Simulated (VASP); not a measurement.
A run of VASP 6.6.1 is set up as follows.

Contents of INCAR:

```
PREC = Accurate
ENCUT = 520
EDIFF = 1E-8
ISMEAR = -1
SIGMA = 0.08
LREAL = F
LASPH = T
NELM = 100
ALGO = Normal
ISIF = 2
LWAVE = F
LCHARG = F
GGA = PE
LEFG = T
NBANDS = 12
```

Contents of KPOINTS:

```
regular mesh
0
Gamma
  11 11 11
```

Contents of POSCAR:

```
Y
1.0
    3.3193440068      0.0000000000      0.0000000000
    0.0000000000      3.3193440068      0.0000000000
    0.0000000000      0.0000000000      3.3193440068
Y
1
Direct
    0.0000000000      0.0000000000      0.0000000000
```

Potentials or basis: VASP PAW PBE potentials, release 64 (Y_sv).

The run is started by

```bash
$ cat potpaw_PBE.64/Y_sv/POTCAR > POTCAR
$ mpirun -np 1 vasp_std > vasp.out
```

Q: What does it give for the band gap on the k mesh?

A: Zero (an odd number of electrons rules out a gap without spin polarisation).

Q: Predict the pressure.

A: -1.2 GPa.

Cost: the VASP run behind this took 47 s of wall time on one MPI rank of Intel Xeon 8259CL. The host was shared with other jobs.
